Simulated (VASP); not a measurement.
# CoO: electric field gradients with PBE

CoO:

```
CELL_PARAMETERS angstrom
0.00000 2.08887 2.13150
2.08887 0.00000 2.13150
2.08887 2.08887 0.00000
ATOMIC_POSITIONS crystal
Co 0.00000 0.00000 0.00000
O 0.50000 0.50000 0.50000
```

This cell differs from its parent crystal: equal xx and yy strain of -2 %.

| Quantity | Value |
| --- | --- |
| Program | VASP 6.6.1 |
| Task | electric field gradients |
| Functional | PBE |
| Potentials or basis | VASP PAW PBE potentials, release 64 (Co, O) |
| Cutoff | 520 eV |
| k mesh | 16 × 16 × 16 |
| Occupations | fermi-dirac, width 0.05 eV |
| Spin | collinear spin, ferromagnetic start |
| Starting moments | [2.0, 0.0] μB |
| Dipole correction | no |
| Further INCAR settings | ALGO = Normal; EDIFF = 1e-08; NBANDS = 18 |

| Property | Result |
| --- | --- |
| Pressure | 4.3 GPa |
| Net moment | 2.76 μB per cell |
| Site moments | Co +2.45; O +0.26 μB |
| Largest electric field gradient by atom | Co -9.8; O -4.0 V/Å² |
| Valence electrons inside the program's atomic spheres | Co 7.87; O 5.00 |

Stress tensor (GPa, compression positive):
```
4.55 0.00 0.00
0.00 4.55 0.00
0.00 0.00 3.88
```

Levels at points of the mesh, in eV from the Fermi level:
Spin up:
```tsv
k point	band 6	band 7	band 8	band 9	band 10	band 11	band 12	band 13
(0.00, 0.00, 0.00)	-3.22	-3.17	-2.98	-2.98	1.21	16.98	18.41	18.48
(0.50, 0.00, 0.00)	-2.23	-1.70	0.17	0.31	5.16	9.71	13.48	13.95
(0.50, 0.50, 0.00)	-2.87	-2.28	-1.92	-1.92	6.15	9.88	12.04	16.37
(0.50, 0.00, 0.50)	-2.83	-2.27	-2.02	-1.94	6.15	10.15	11.81	15.94
```
Spin down:
| k point | band 2 | band 3 | band 4 | band 5 | band 6 | band 7 | band 8 | band 9 | band 10 | band 11 |
| --- | --- | --- | --- | --- | --- | --- | --- | --- | --- | --- |
| (0.00, 0.00, 0.00) | -2.83 | -2.83 | -2.73 | -1.24 | -1.16 | -1.16 | -0.02 | 0.01 | 1.73 | 16.90 |
| (0.50, 0.00, 0.00) | -7.95 | -4.97 | -4.91 | -0.18 | -0.12 | 0.17 | 2.72 | 2.81 | 5.42 | 10.44 |
| (0.50, 0.50, 0.00) | -6.75 | -4.05 | -4.05 | -2.38 | 0.11 | 0.11 | 0.44 | 1.07 | 6.98 | 10.33 |
| (0.50, 0.00, 0.50) | -6.72 | -4.19 | -4.02 | -2.39 | 0.09 | 0.16 | 0.54 | 1.02 | 6.97 | 10.55 |

Electric field gradients, principal values (V/Å²):
| atom | least | middle | greatest (by size) |
| --- | --- | --- | --- |
| 1 Co | 4.894 | 4.897 | -9.791 |
| 2 O | 1.999 | 2.004 | -4.003 |

Wall time 5.4 min on 1 thread of Oxide Virtual Turin-like Processor, on a shared host, peak memory 0.26 GiB.

Caveat: the cell differs from its parent crystal (equal xx and yy strain of -2 %); the cell stands under pressure; without QUAD_EFG the Cq values of the log hold for a quadrupole moment of 1 mb, not for the nuclei; a cell with one magnetic atom can't hold antiferromagnetic order, which such compounds often take; semilocal functionals often make such compounds metallic where correlation or magnetic order opens a gap, which also shifts bond lengths.
